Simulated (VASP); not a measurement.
# As (P6_3/mmc) in VASP: single point with LDA

Aim: the single point of As with LDA.

Everything below comes from runs of VASP 6.6.1. Logs are shortened: lines on timing, memory, paths and dates and some standing lists are left out, and cuts for length are marked.

### 1 The cell of the first run

Symmetry: P6_3/mmc, No. 194, hexagonal system. Conventional cell: a = 4.311 Å, b = 4.311 Å, c = 7.089 Å, α = 90.00°, β = 90.00°, γ = 120.00°. Within 5.7 Å of As (site symmetry -6m2) lie 12 As at 4.31 to 4.33 Å.

### 2 Single point, LDA

Contents of INCAR:

```
  PREC = Accurate
  ENCUT = 500
  EDIFF = 1E-6
  ISMEAR = -1
  SIGMA = 0.15
  LREAL = F
  LASPH = T
  NELM = 120
  ALGO = Normal
  ISIF = 2
  LWAVE = F
  LCHARG = T
  LELF = T
  LVHAR = T
  NBANDS = 12
  GGA_COMPAT = F
```

Contents of KPOINTS:

```
regular mesh
0
Gamma
  5 5 3
```

Contents of POSCAR:

```
As
1.0
    4.3114000000      0.0000000000      0.0000000000
   -2.1557000000      3.7337820000      0.0000000000
    0.0000000000      0.0000000000      7.0887860000
As
2
Direct
    0.6666666667      0.3333333333      0.8749120000
    0.3333333333      0.6666666667      0.3749120000
```

Potentials or basis: VASP PAW LDA potentials, release 64 (As).

The run is started by

```console
cat potpaw_LDA.64/As/POTCAR > POTCAR
mpirun -np 1 vasp_std > vasp.out
```

OUTCAR:

```text
PREC = Accurate
   ENCUT = 500
   EDIFF = 1E-6
   ISMEAR = -1
   LREAL = F
   LASPH = T
   NELM = 120
   ISIF = 2

 ion  position               nearest neighbor table
   1  0.667  0.333  0.875-
   2  0.333  0.667  0.375-

  LATTYP: Found a hexagonal cell.
 ALAT       =     4.3114000000
 C/A-ratio  =     1.6441958529

  Lattice vectors:

 A1 = (   4.3114000000,   0.0000000000,   0.0000000000)
 A2 = (  -2.1557000000,   3.7337820000,   0.0000000000)
 A3 = (   0.0000000000,   0.0000000000,   7.0887860000)

Analysis of symmetry for initial positions (statically):
=====================================================================
 Subroutine PRICEL returns:
 Original cell was already a primitive cell.

 Routine SETGRP: Setting up the symmetry group for a
 hexagonal supercell.

 Subroutine GETGRP returns: Found 24 space group operations
 (whereof  6 operations were pure point group operations)
 out of a pool of 24 trial point group operations.

The static configuration has the point symmetry C_3v.
 The point group associated with its full space group is D_6h.

Analysis of symmetry for dynamics (positions and initial velocities):
=====================================================================
 Subroutine PRICEL returns:
 Original cell was already a primitive cell.

 Routine SETGRP: Setting up the symmetry group for a
 hexagonal supercell.

 Subroutine GETGRP returns: Found 24 space group operations
 (whereof  6 operations were pure point group operations)
 out of a pool of 24 trial point group operations.

The dynamic configuration has the point symmetry C_3v.
 The point group associated with its full space group is D_6h.

 Subroutine INISYM returns: Found 24 space group operations
 (whereof  6 operations are pure point group operations),
 and found     1 'primitive' translations

----------------------------------------------------------------------------------------

                                     Primitive cell

  volume of cell :     114.1141

  direct lattice vectors                    reciprocal lattice vectors
     4.311400000  0.000000000  0.000000000     0.231943220  0.133912478  0.000000000
    -2.155700000  3.733782000  0.000000000     0.000000000  0.267824956  0.000000000
     0.000000000  0.000000000  7.088786000     0.000000000  0.000000000  0.141067878

  length of vectors
     4.311400000  4.311400064  7.088786000     0.267824960  0.267824956  0.141067878

  position of ions in fractional coordinates (direct lattice)
     0.666666667  0.333333333  0.874912000
     0.333333333  0.666666667  0.374912000

  ion indices of the primitive-cell ions
   primitive index   ion index
                 1           1
                 2           2

----------------------------------------------------------------------------------------

 KPOINTS: regular mesh

Automatic generation of k-mesh.
 Grid dimensions read from file:
 generate k-points for:    5    5    3

 Generating k-lattice:

  Cartesian coordinates                     Fractional coordinates (reciprocal lattice)
     0.046388644  0.026782496  0.000000000     0.200000000  0.000000000  0.000000000
     0.000000000  0.053564991  0.000000000     0.000000000  0.200000000  0.000000000
     0.000000000  0.000000000  0.047022626     0.000000000  0.000000000  0.333333333

  Length of vectors
     0.053564992  0.053564991  0.047022626

  Shift w.r.t. Gamma in fractional coordinates (k-lattice)
     0.000000000  0.000000000  0.000000000

 Subroutine IBZKPT returns following result:
 ===========================================

 Found     10 irreducible k-points:

 Following reciprocal coordinates:
            Coordinates               Weight
  0.000000  0.000000  0.000000      1.000000
  0.200000 -0.000000  0.000000      6.000000
  0.400000 -0.000000  0.000000      6.000000
  0.200000  0.200000  0.000000      6.000000
  0.400000  0.200000  0.000000      6.000000
  0.000000  0.000000  0.333333      2.000000
  0.200000 -0.000000  0.333333     12.000000
  0.400000 -0.000000  0.333333     12.000000
  0.200000  0.200000  0.333333     12.000000
  0.400000  0.200000  0.333333     12.000000
   k-points           NKPTS =     10   k-points in BZ     NKDIM =     10   number of bands    NBANDS=     12
   number of dos      NEDOS =    301   number of ions     NIONS =      2
   total plane-waves  NPLWV =  55296
   dimension x,y,z NGX =    32 NGY =   32 NGZ =   54
   dimension x,y,z NGXF=    64 NGYF=   64 NGZF=  108
   ions per type =               2
   NGX,Y,Z   is equivalent  to a cutoff of  12.34, 12.34, 12.66 a.u.
   NGXF,Y,Z  is equivalent  to a cutoff of  24.68, 24.68, 25.33 a.u.
 SYSTEM =  unknown system
   PREC   = accura    normal or accurate (medium, high low for compatibility)
   ISTART =      0    job   : 0-new  1-cont  2-samecut
   ICHARG =      2    charge: 1-file 2-atom 10-const
   ISPIN  =      1    spin polarized calculation?
   LNONCOLLINEAR =      F non collinear calculations
   LSORBIT =      F    spin-orbit coupling
   LASPH  =      T    aspherical Exc in radial PAW
   ENCUT  =  500.0 eV  36.75 Ry    6.06 a.u.   7.86  7.86 12.92*2*pi/ulx,y,z
   NELM   =    120;   NELMIN=  2; NELMDL= -5     # of ELM steps
   EDIFF  = 0.1E-05   stopping-criterion for ELM
   LREAL  =      F    real-space projection
   EDIFFG = 0.1E-04   stopping-criterion for IOM
   NSW    =      0    number of steps for IOM
   IBRION =     -1    ionic relax: 0-MD 1-quasi-New 2-CG
   NFREE  =      0    steps in history (QN), initial steepest desc. (CG)
   ISIF   =      2    stress and relaxation
   ISYM   =      2    0-nonsym 1-usesym 2-fastsym
   POTIM  = 0.5000    time-step for ionic-motion
   TEBEG  =    0.0;   TEEND  =   0.0 temperature during run
   PSTRESS=    0.0 pullay stress
   NELECT =      10.0000    total number of electrons
   NUPDOWN=      -1.0000    fix difference up-down
   EMIN   =  10.00;   EMAX   =-10.00  energy-range for DOS
   EFERMI =   0.00;   METHOD = LEGACY
   ISMEAR =    -1;   SIGMA  =   0.15  broadening in eV -4-tet -1-fermi 0-gaus
   EFERMI_NEDOS =   21; number of points for ismear=-14 and -15
   IALGO  =     38    algorithm
   IMIX   =      4    mixing-type and parameters
     AMIX     =   0.40;   BMIX     =  1.00
     AMIX_MAG =   1.60;   BMIX_MAG =  1.00
  volume/ion in A,a.u.               =      57.06       385.04
  Fermi-wavevector in a.u.,A,eV,Ry     =   0.727157  1.374128  7.194189  0.528758
  Thomas-Fermi vector in A             =   1.818311
   LORBIT       =      0    0 simple, 1 ext, 2 COOP (PROOUT), +10 PAW based schemes
   GGA     = CA    functional components
   LHFCALC =     F    Hartree Fock is set to
   AEXX    =    0.0000 exact exchange contribution
   IVDW    =     0    specifies the selected vdW correction
   LEPSILON=     F    determine dielectric tensor
   LRPA    =     F    only Hartree local field effects (RPA)
 non-spin polarized calculation
  energy-cutoff  :      500.00
  volume of cell :      114.11
 maximum number of plane-waves:      2914
 NGX is ok and might be reduce to    32
   NGX = 15   NGY = 15   NGZ = 25

 number of electron      10.0000002 magnetization

 Free energy of the ion-electron system (eV)
  ---------------------------------------------------
  ext. energy  EPLUGINS =         0.00000000
  ---------------------------------------------------
  free energy    TOTEN  =        -4.08681195 eV

  energy without entropy =       -3.70385693  energy(sigma->0) =       -3.89533444

 E-fermi :  -1.6650     XC(G=0):  -6.7689

 val. band max:       -1.7150846907   @ k =   0.2000   0.2000   0.3333
 cond. band min:      -1.6632968970   @ k =   0.2000   0.2000   0.3333
 fundamental gap:      0.0517877937
 Fermi energy:        -1.6649705343

 k-point     1 :       0.0000    0.0000    0.0000
  band No.  band energies     occupation
      1     -11.6823      2.00000
      2     -11.2448      2.00000
      3      -3.2651      1.99995
      4      -0.9248      0.01428
      5      -0.9248      0.01428
      6      -0.6587      0.00244
      7      -0.6394      0.00214
      8      -0.6394      0.00214
      9       2.7326      0.00000
     10       4.2098      0.00000
     11       7.4362      0.00000
     12       7.4596      0.00000

 k-point     2 :       0.2000   -0.0000    0.0000
  band No.  band energies     occupation
      1     -11.5520      2.00000
      2     -11.1786      2.00000
      3      -2.9954      1.99972
      4      -1.8336      1.50963
      5      -1.5249      0.56442
      6      -1.1714      0.07180
      7      -0.7748      0.00528
      8      -0.7300      0.00392
      9       3.8596      0.00000
     10       5.0621      0.00000
     11       6.3647      0.00000
     12       6.4325      0.00000

 k-point     3 :       0.4000   -0.0000    0.0000
  band No.  band energies     occupation
      1     -11.2938      2.00000
      2     -11.0952      2.00000
      3      -2.9272      1.99956
      4      -2.4769      1.99112
      5      -2.3378      1.97771
      6      -1.4838      0.46017
      7      -1.1931      0.08252
      8      -0.9092      0.01289
      9       4.4166      0.00000
     10       4.7910      0.00000
     11       4.9226      0.00000
     12       7.0817      0.00000
[... 76 lines left out ...]
 k-point     9 :       0.2000    0.2000    0.3333
  band No.  band energies     occupation
      1     -11.2930      2.00000
      2     -11.1686      2.00000
      3      -2.7552      1.99861
      4      -2.6133      1.99641
      5      -1.7151      1.16551
      6      -1.6633      0.99442
      7      -1.3167      0.17868
      8      -0.9904      0.02204
      9       4.8281      0.00000
     10       5.0440      0.00000
     11       6.0294      0.00000
     12       6.4753      0.00000

 k-point    10 :       0.4000    0.2000    0.3333
  band No.  band energies     occupation
      1     -11.1609      2.00000
      2     -11.1160      2.00000
      3      -2.9711      1.99967
      4      -2.7920      1.99891
      5      -2.1308      1.91426
      6      -1.7853      1.38103
      7      -1.3386      0.20387
      8      -1.0918      0.04286
      9       4.5459      0.00000
     10       5.3297      0.00000
     11       5.8625      0.00000
     12       6.0037      0.00000

------------------------ aborting loop because EDIFF is reached ----------------------------------------

  FORCE on cell =-STRESS in cart. coord.  units (eV):
  Direction    XX          YY          ZZ          XY          YZ          ZX
  --------------------------------------------------------------------------------------
  -------------------------------------------------------------------------------------
  Total       -5.2660256     -5.2660259     -5.2541896     -0.0000000     -0.0000000     -0.0000000
  in kB      -73.9357379    -73.9357408    -73.7695583     -0.0000000     -0.0000000     -0.0000000
  external PRESSURE =     -73.8803457 kB  Pullay stress =       0.0000000 kB

 VOLUME and BASIS-vectors are now :
 -----------------------------------------------------------------------------
  energy-cutoff  :      500.00
  volume of cell :      114.11
      direct lattice vectors                 reciprocal lattice vectors
     4.311400000  0.000000000  0.000000000     0.231943220  0.133912478  0.000000000
    -2.155700000  3.733782000  0.000000000     0.000000000  0.267824956  0.000000000
     0.000000000  0.000000000  7.088786000     0.000000000  0.000000000  0.141067878

 POSITION                                       TOTAL-FORCE (eV/Angst)
 -----------------------------------------------------------------------------------
      2.15570      1.24459      6.20206         0.000000     -0.000000      0.000000
     -0.00000      2.48919      2.65767        -0.000000      0.000000      0.000000
 -----------------------------------------------------------------------------------
    total drift:                                0.000000     -0.000000     -0.000000

  FREE ENERGIE OF THE ION-ELECTRON SYSTEM (eV)
  ---------------------------------------------------
  free  energy   TOTEN  =        -4.0868119473 eV

  energy  without entropy=       -3.7038569263  energy(sigma->0) =       -3.89533444
```

Wall time 11 s (1 thread of Intel Xeon Platinum 8488C (Sapphire Rapids), shared host); peak memory 0.17 GiB.

What came out:

```yaml
Free_energy: -4.0868 eV
Pressure: -7.4 GPa
Band_gap_on_the_k_mesh: zero (band 5 reaches -0.86 eV, above the bottom of band 6 at -1.97 eV)
```
